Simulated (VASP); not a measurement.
# Hg (Fm-3m) in VASP: a series of runs

Hg is run at these levels: PBEsol; tasks: single point, relaxation of cell and atoms.

All numbers are computed with VASP 6.6.1; they aren't measurements. Logs are shortened: lines on timing, memory, paths and dates and some standing lists are left out, and cuts for length are marked.

### Step 1. The cell of the first run

Symmetry: Fm-3m, No. 225, cubic system. Conventional cell: a = 4.531 Å, b = 4.531 Å, c = 4.531 Å, α = 90.00°, β = 90.00°, γ = 90.00°. Hg (site symmetry m-3m) has 12 Hg at 3.20 Å within 4.2 Å.

### Step 2. Single point, PBEsol

INCAR

```
PREC = Accurate
ENCUT = 520
EDIFF = 1E-6
ISMEAR = 0
SIGMA = 0.1
LREAL = False
LASPH = True
NELM = 60
ALGO = Normal
ISIF = 2
LWAVE = False
LCHARG = False
GGA = PS
NBANDS = 12
```

KPOINTS

```
Automatic mesh
0
Gamma
  16 16 16
```

POSCAR

```
Hg
1.0
    0.0000000000      2.2657324007      2.2657324007
    2.2657324007      0.0000000000      2.2657324007
    2.2657324007      2.2657324007      0.0000000000
Hg
1
Direct
    0.0000000000      0.0000000000      0.0000000000
```

Potentials or basis: VASP PAW PBE potentials, release 64 (Hg).

The run is started by

```
$ cat potpaw_PBE.64/Hg/POTCAR > POTCAR
$ mpirun -np 1 vasp_std > vasp.out
```

OUTCAR:

```text
PREC = Accurate
   ENCUT = 520
   EDIFF = 1E-6
   ISMEAR = 0
   LREAL = False
   LASPH = True
   NELM = 60
   ISIF = 2
   GGA = PS

 ion  position               nearest neighbor table
   1  0.000  0.000  0.000-

  LATTYP: Found a face centered cubic cell.
 ALAT       =     4.5314648014

  Lattice vectors:

 A1 = (   0.0000000000,   2.2657324007,   2.2657324007)
 A2 = (   2.2657324007,   0.0000000000,   2.2657324007)
 A3 = (   2.2657324007,   2.2657324007,   0.0000000000)

Analysis of symmetry for initial positions (statically):
=====================================================================
 Subroutine PRICEL returns:
 Original cell was already a primitive cell.

 Routine SETGRP: Setting up the symmetry group for a
 face centered cubic supercell.

 Subroutine GETGRP returns: Found 48 space group operations
 (whereof 48 operations were pure point group operations)
 out of a pool of 48 trial point group operations.

The static configuration has the point symmetry O_h .

Analysis of symmetry for dynamics (positions and initial velocities):
=====================================================================
 Subroutine PRICEL returns:
 Original cell was already a primitive cell.

 Routine SETGRP: Setting up the symmetry group for a
 face centered cubic supercell.

 Subroutine GETGRP returns: Found 48 space group operations
 (whereof 48 operations were pure point group operations)
 out of a pool of 48 trial point group operations.

The dynamic configuration has the point symmetry O_h .

 Subroutine INISYM returns: Found 48 space group operations
 (whereof 48 operations are pure point group operations),
 and found     1 'primitive' translations

----------------------------------------------------------------------------------------

                                     Primitive cell

  volume of cell :      23.2625

  direct lattice vectors                    reciprocal lattice vectors
     0.000000000  2.265732401  2.265732401    -0.220679194  0.220679194  0.220679194
     2.265732401  0.000000000  2.265732401     0.220679194 -0.220679194  0.220679194
     2.265732401  2.265732401  0.000000000     0.220679194  0.220679194 -0.220679194

  length of vectors
     3.204229490  3.204229490  3.204229490     0.382227576  0.382227576  0.382227576

  position of ions in fractional coordinates (direct lattice)
     0.000000000  0.000000000  0.000000000

  ion indices of the primitive-cell ions
   primitive index   ion index
                 1           1

----------------------------------------------------------------------------------------

 KPOINTS: Automatic mesh

Automatic generation of k-mesh.
 Grid dimensions read from file:
 generate k-points for:   16   16   16

 Generating k-lattice:

  Cartesian coordinates                     Fractional coordinates (reciprocal lattice)
    -0.013792450  0.013792450  0.013792450     0.062500000  0.000000000  0.000000000
     0.013792450 -0.013792450  0.013792450     0.000000000  0.062500000  0.000000000
     0.013792450  0.013792450 -0.013792450     0.000000000  0.000000000  0.062500000

  Length of vectors
     0.023889224  0.023889224  0.023889224

  Shift w.r.t. Gamma in fractional coordinates (k-lattice)
     0.000000000  0.000000000  0.000000000

 Subroutine IBZKPT returns following result:
 ===========================================

 Found    145 irreducible k-points:

 Following reciprocal coordinates:
            Coordinates               Weight
  0.000000  0.000000  0.000000      1.000000
  0.062500  0.000000  0.000000      8.000000
  0.125000  0.000000  0.000000      8.000000
  0.187500  0.000000  0.000000      8.000000
  0.250000  0.000000  0.000000      8.000000
  0.312500  0.000000  0.000000      8.000000
[... 16 lines left out ...]
 -0.125000  0.062500  0.000000     24.000000
 -0.062500  0.062500  0.000000     12.000000
 [... further k-points ...]
   k-points           NKPTS =    145   k-points in BZ     NKDIM =    145   number of bands    NBANDS=     12
   number of dos      NEDOS =    301   number of ions     NIONS =      1
   total plane-waves  NPLWV =  13824
   dimension x,y,z NGX =    24 NGY =   24 NGZ =   24
   dimension x,y,z NGXF=    48 NGYF=   48 NGZF=   48
   ions per type =               1
   NGX,Y,Z   is equivalent  to a cutoff of  12.45, 12.45, 12.45 a.u.
   NGXF,Y,Z  is equivalent  to a cutoff of  24.90, 24.90, 24.90 a.u.
 SYSTEM =  unknown system
   PREC   = accura    normal or accurate (medium, high low for compatibility)
   ISTART =      0    job   : 0-new  1-cont  2-samecut
   ICHARG =      2    charge: 1-file 2-atom 10-const
   ISPIN  =      1    spin polarized calculation?
   LNONCOLLINEAR =      F non collinear calculations
   LSORBIT =      F    spin-orbit coupling
   LASPH  =      T    aspherical Exc in radial PAW
   ENCUT  =  520.0 eV  38.22 Ry    6.18 a.u.   5.96  5.96  5.96*2*pi/ulx,y,z
   NELM   =     60;   NELMIN=  2; NELMDL= -5     # of ELM steps
   EDIFF  = 0.1E-05   stopping-criterion for ELM
   LREAL  =      F    real-space projection
   EDIFFG = 0.1E-04   stopping-criterion for IOM
   NSW    =      0    number of steps for IOM
   IBRION =     -1    ionic relax: 0-MD 1-quasi-New 2-CG
   NFREE  =      0    steps in history (QN), initial steepest desc. (CG)
   ISIF   =      2    stress and relaxation
   ISYM   =      2    0-nonsym 1-usesym 2-fastsym
   POTIM  = 0.5000    time-step for ionic-motion
   TEBEG  =    0.0;   TEEND  =   0.0 temperature during run
   PSTRESS=    0.0 pullay stress
   NELECT =      12.0000    total number of electrons
   NUPDOWN=      -1.0000    fix difference up-down
   EMIN   =  10.00;   EMAX   =-10.00  energy-range for DOS
   EFERMI =   0.00;   METHOD = LEGACY
   ISMEAR =     0;   SIGMA  =   0.10  broadening in eV -4-tet -1-fermi 0-gaus
   EFERMI_NEDOS =   21; number of points for ismear=-14 and -15
   IALGO  =     38    algorithm
   IMIX   =      4    mixing-type and parameters
     AMIX     =   0.40;   BMIX     =  1.00
     AMIX_MAG =   1.60;   BMIX_MAG =  1.00
  volume/ion in A,a.u.               =      23.26       156.98
  Fermi-wavevector in a.u.,A,eV,Ry     =   1.312955  2.481126 23.454428  1.723852
  Thomas-Fermi vector in A             =   2.443312
   LORBIT       =      0    0 simple, 1 ext, 2 COOP (PROOUT), +10 PAW based schemes
   GGA     = PS    functional components
   LHFCALC =     F    Hartree Fock is set to
   AEXX    =    0.0000 exact exchange contribution
   IVDW    =     0    specifies the selected vdW correction
   LEPSILON=     F    determine dielectric tensor
   LRPA    =     F    only Hartree local field effects (RPA)
 non-spin polarized calculation
 Gauss-broadening in eV      SIGMA  =   0.10
  energy-cutoff  :      520.00
  volume of cell :       23.26
 maximum number of plane-waves:       639
   NGX = 11   NGY = 11   NGZ = 11

 number of electron      12.0000001 magnetization

 Free energy of the ion-electron system (eV)
  ---------------------------------------------------
  ext. energy  EPLUGINS =         0.00000000
  ---------------------------------------------------
  free energy    TOTEN  =        -0.54630784 eV

  energy without entropy =       -0.54487010  energy(sigma->0) =       -0.54558897

 E-fermi :   2.5361     XC(G=0): -11.1339

 val. band max:        2.4983664331   @ k =  -0.3750   0.4375   0.1250
 cond. band min:       2.5700472628   @ k =   0.5000   0.1250   0.0000
 fundamental gap:      0.0716808296
 Fermi energy:         2.5360783851

 k-point     1 :       0.0000    0.0000    0.0000
  band No.  band energies     occupation
      1      -6.5519      2.00000
      2      -4.3601      2.00000
      3      -4.3601      2.00000
      4      -4.3601      2.00000
      5      -3.6948      2.00000
      6      -3.6948      2.00000
      7      16.2171      0.00000
      8      17.5048      0.00000
      9      17.5048      0.00000
     10      17.5048      0.00000
     11      21.5202      0.00000
     12      22.8270      0.00000

 k-point     2 :       0.0625    0.0000    0.0000
  band No.  band energies     occupation
      1      -6.4505      2.00000
      2      -4.3732      2.00000
      3      -4.3367      2.00000
      4      -4.3367      2.00000
      5      -3.7015      2.00000
      6      -3.7015      2.00000
      7      15.9948      0.00000
      8      16.6144      0.00000
      9      17.4583      0.00000
     10      17.4583      0.00000
     11      21.6834      0.00000
     12      22.8193      0.00000

 k-point     3 :       0.1250    0.0000    0.0000
  band No.  band energies     occupation
      1      -6.1605      2.00000
      2      -4.3938      2.00000
      3      -4.2788      2.00000
      4      -4.2788      2.00000
      5      -3.7101      2.00000
      6      -3.7101      2.00000
      7      14.0102      0.00000
      8      16.5316      0.00000
      9      17.3049      0.00000
     10      17.3049      0.00000
     11      21.1159      0.00000
     12      22.5892      0.00000
[... 286 lines left out ...]
 k-point    23 :      -0.1250    0.0625    0.0000
  band No.  band energies     occupation
      1      -5.9454      2.00000
      2      -4.4364      2.00000
      3      -4.2388      2.00000
      4      -4.2113      2.00000
      5      -3.7773      2.00000
      6      -3.6352      2.00000
      7      13.2684      0.00000
      8      15.1857      0.00000
      9      17.2934      0.00000
     10      18.1732      0.00000
     11      20.2021      0.00000
     12      21.9716      0.00000

 k-point    24 :      -0.0625    0.0625    0.0000
  band No.  band energies     occupation
      1      -6.2850      2.00000
      2      -4.4046      2.00000
      3      -4.3055      2.00000
      4      -4.2825      2.00000
      5      -3.7412      2.00000
      6      -3.6776      2.00000
      7      15.4258      0.00000
      8      15.6658      0.00000
      9      17.0908      0.00000
     10      17.9088      0.00000
     11      21.1379      0.00000
     12      22.8362      0.00000

 [... further k-points ...]

------------------------ aborting loop because EDIFF is reached ----------------------------------------

  FORCE on cell =-STRESS in cart. coord.  units (eV):
  Direction    XX          YY          ZZ          XY          YZ          ZX
  --------------------------------------------------------------------------------------
  -------------------------------------------------------------------------------------
  Total        0.0476840      0.0476840      0.0476840     -0.0000000      0.0000000      0.0000000
  in kB        3.2841842      3.2841842      3.2841842     -0.0000000      0.0000000      0.0000000
  external PRESSURE =       3.2841842 kB  Pullay stress =       0.0000000 kB

 VOLUME and BASIS-vectors are now :
 -----------------------------------------------------------------------------
  energy-cutoff  :      520.00
  volume of cell :       23.26
      direct lattice vectors                 reciprocal lattice vectors
     0.000000000  2.265732401  2.265732401    -0.220679194  0.220679194  0.220679194
     2.265732401  0.000000000  2.265732401     0.220679194 -0.220679194  0.220679194
     2.265732401  2.265732401  0.000000000     0.220679194  0.220679194 -0.220679194

 POSITION                                       TOTAL-FORCE (eV/Angst)
 -----------------------------------------------------------------------------------
      0.00000      0.00000      0.00000        -0.000000      0.000000      0.000000
 -----------------------------------------------------------------------------------
    total drift:                               -0.000000      0.000000     -0.000000

  FREE ENERGIE OF THE ION-ELECTRON SYSTEM (eV)
  ---------------------------------------------------
  free  energy   TOTEN  =        -0.5463078379 eV

  energy  without entropy=       -0.5448700977  energy(sigma->0) =       -0.54558897
```

Run time: 8.6 s. Hardware: 1 thread of Intel Xeon 6975P-C (Granite Rapids), shared host; peak memory 0.16 GiB.

What came out:

```
Free energy            : -0.5463 eV
Pressure               : 0.3 GPa
Band gap on the k mesh : zero (band 6 reaches 3.10 eV, above the bottom of band 7 at 1.08 eV)
```

Levels at points of the mesh, in eV from the Fermi level:
| k point | band 2 | band 3 | band 4 | band 5 | band 6 | band 7 | band 8 | band 9 | band 10 | band 11 |
| --- | --- | --- | --- | --- | --- | --- | --- | --- | --- | --- |
| (0.00, 0.00, 0.00) | -6.90 | -6.90 | -6.90 | -6.23 | -6.23 | 13.68 | 14.97 | 14.97 | 14.97 | 18.98 |
| (0.50, 0.00, 0.00) | -6.90 | -6.90 | -5.68 | -5.68 | -1.60 | -1.45 | 12.65 | 12.65 | 12.92 | 18.20 |
| (0.50, 0.50, 0.00) | -7.81 | -5.71 | -5.53 | -5.53 | -0.17 | 0.65 | 7.10 | 7.10 | 11.61 | 13.35 |

Caveat: the PAW data sets were made with another functional, which shifts forces and pressure a little; spin-orbit coupling is left out, which moves the levels of the heavy elements.

### Step 3. Relaxation of cell and atoms, PBEsol

This run uses another cell than the first one, of 23.36 Å³/atom, 1.004 times its volume.

INCAR

```
SYSTEM = Hg
  PREC = Accurate
  ENCUT = 600
  EDIFF = 1E-7
  ISMEAR = 0
  SIGMA = 0.1
  LREAL = .False.
  LASPH = .True.
  NELM = 80
  ALGO = Normal
  ISIF = 3
  LWAVE = .False.
  LCHARG = .False.
  GGA = PS
  IBRION = 2
  NSW = 80
  EDIFFG = -0.01
```

KPOINTS

```
regular mesh
0
Gamma
  16 16 16
  0 0 0
```

POSCAR

```
Hg
1.0
    0.0000000000      2.2690219918      2.2690219918
    2.2690219918      0.0000000000      2.2690219918
    2.2690219918      2.2690219918      0.0000000000
Hg
1
Direct
    0.0000000000      0.0000000000      0.0000000000
```

Potentials or basis: VASP PAW PBE potentials, release 64 (Hg).

The run is started by

```
$ cat potpaw_PBE.64/Hg/POTCAR > POTCAR
$ mpirun -np 1 vasp_std > vasp.out
```

It took 23 s on 1 thread of Intel Xeon 6975P-C (Granite Rapids), shared host; peak memory 0.19 GiB.

It converged, with:

* Free energy: -0.5464 eV
* Relaxed volume: 23.47 Å³/atom
* Relaxed cell: a = 3.214 Å, b = 3.214 Å, c = 3.214 Å, α = 60.00°, β = 60.00°, γ = 60.00°
* Space group after relaxing (to 0.05 Å): Fm-3m (No. 225)
* Energy gained by relaxing: 0.1 meV/atom
* Ionic steps: 2
* Pressure after relaxing: 0.0 GPa
* Band gap on the k mesh: zero (band 6 reaches 2.99 eV, above the bottom of band 7 at 0.99 eV)

Final structure:
```
Hg
1.0
     0.00000    2.27256    2.27256
     2.27256    0.00000    2.27256
     2.27256    2.27256    0.00000
Hg
1
Cartesian
  2.2726 2.2726 0.0000
```

Levels at points of the mesh, in eV from the Fermi level:
| k point | band 4 | band 5 | band 6 | band 7 | band 8 | band 9 |
| --- | --- | --- | --- | --- | --- | --- |
| (0.00, 0.00, 0.00) | -6.85 | -6.20 | -6.20 | 13.67 | 14.90 | 14.90 |
| (0.50, 0.00, 0.00) | -5.66 | -5.66 | -1.55 | -1.46 | 12.59 | 12.59 |
| (0.50, 0.50, 0.00) | -5.51 | -5.51 | -0.13 | 0.62 | 7.08 | 7.08 |

Caveat: the PAW data sets were made with another functional, which shifts forces and pressure a little; spin-orbit coupling is left out, which moves the levels of the heavy elements.
